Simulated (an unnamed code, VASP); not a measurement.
## BAs: VASP beside the unnamed code

File POSCAR:

```
BAs
1.0
    3.3826927784      0.0000000000      0.0000000000
    0.0000000000      4.7838500046      0.0000000000
    0.0000000000      0.0000000000     19.3827000000
B As
3 3
Direct
    0.2500000000      0.0882587040      0.4306442592
    0.7500000000      0.6568427770      0.5000000641
    0.2500000000      0.0882592753      0.5693557481
    0.7500000000      0.8798589653      0.4028854367
    0.2500000000      0.4069207316      0.4999999140
    0.7500000000      0.8798595469      0.5971145779
```

File INCAR.step1:

```
ALGO = Normal
DIPOL = 0.5 0.5 0.500
EDIFF = 1E-4
ENCUT = 520
GGA = PE
IDIPOL = 3
ISMEAR = -1
LASPH = True
LCHARG = False
LDIPOL = True
LREAL = False
LWAVE = True
NBANDS = 21
NELM = 100
PREC = Accurate
SIGMA = 0.1
```

File INCAR.step2:

```
ALGO = Normal
DIPOL = 0.5 0.5 0.500
EDIFF = 1E-6
ENCUT = 520
IDIPOL = 3
ISIF = 2
ISMEAR = -1
ISTART = 1
LASPH = True
LCHARG = False
LDIPOL = True
LMIXTAU = True
LREAL = False
LWAVE = False
METAGGA = R2SCAN
NBANDS = 21
NELM = 100
PREC = Accurate
SIGMA = 0.1
```

The input KPOINTS:

```
k-points
0
Gamma
  10 7 1
```

Input for the unnamed code:

```yaml
crystal:
  lattice:
    - [3.3826927784, 0.0, 0.0]
    - [0.0, 4.7838500046, 0.0]
    - [0.0, 0.0, 19.3827]
  atoms:
    - { symbol: B, position: [0.25, 0.088258704, 0.4306442592] }
    - { symbol: As, position: [0.75, 0.8798589653, 0.4028854367] }
    - { symbol: B, position: [0.75, 0.656842777, 0.5000000641] }
    - { symbol: As, position: [0.25, 0.4069207316, 0.499999914] }
    - { symbol: B, position: [0.25, 0.0882592753, 0.5693557481] }
    - { symbol: As, position: [0.75, 0.8798595469, 0.5971145779] }
  periodic: [true, true, false]
kpoints:
  mp_grid: { grid: [10, 7, 1] }
scf:
  occupations: { method: fermi_dirac, width: 0.1 }
  n_extra_bands: 32
hamiltonian:
  xc: r2scan
  pseudopotentials: { kind: paw }
output:
  forces: true
  stress: true
  eigenvalues: true
  write_density: true
  write_potential: true
  elf: true
  volumetric_format: npy
```

Alike in both runs: task single point; functional r2SCAN; k mesh 10 × 7 × 1; occupations fermi-dirac, width 0.1 eV; no spin polarisation.

|  | VASP | unnamed code |
| --- | --- | --- |
| version | VASP 6.6.1 | unnamed code |
| potentials or method | VASP PAW PBE potentials, release 64 (B, As) | PAW with the unnamed code's default frozen-core files, scalar-relativistic |
| plane-wave cutoff (eV) | 520 | 500 |
| valence electrons in the cell | 24 | 54 |

VASP gave:

```
gap on the k mesh at the Fermi level (eV) : none
rms of the force components (eV/Å)        : 0.015
```

Q: Estimate the unnamed code's values.

A: gap on the k mesh at the Fermi level (eV): none; rms of the force components (eV/Å): 0.001.

VASP's potentials were made for PBE, not for r2SCAN. A gap of «none» marks a metal or a gap that the smearing closes. VASP's potentials hold 24 valence electrons a cell and the unnamed code's 54, so a difference there can come from the potentials and not from the codes. The unnamed code's warnings: slab cell height set, structure snapped to symmetry, xc potential rough in thin density.

Cost of the runs:

|  | VASP | unnamed code |
| --- | --- | --- |
| wall time | not given | 66 s |
| run on | 1 core | 2 threads |
| processor | AMD EPYC 9R45 (Zen 5) | Intel Xeon Platinum 8488C (Sapphire Rapids) |
| launch command | `mpirun -np 1 vasp_std > vasp.out` | `dft run input.yaml --threads 2 --pin off --max-ram 4096MiB --backend cpu --events-out ev --progress --plain --runs-dir out` |

Each run was timed once on a host shared with other jobs, which can slow it. A time includes anything else that the run computed. The unnamed code was a development build.
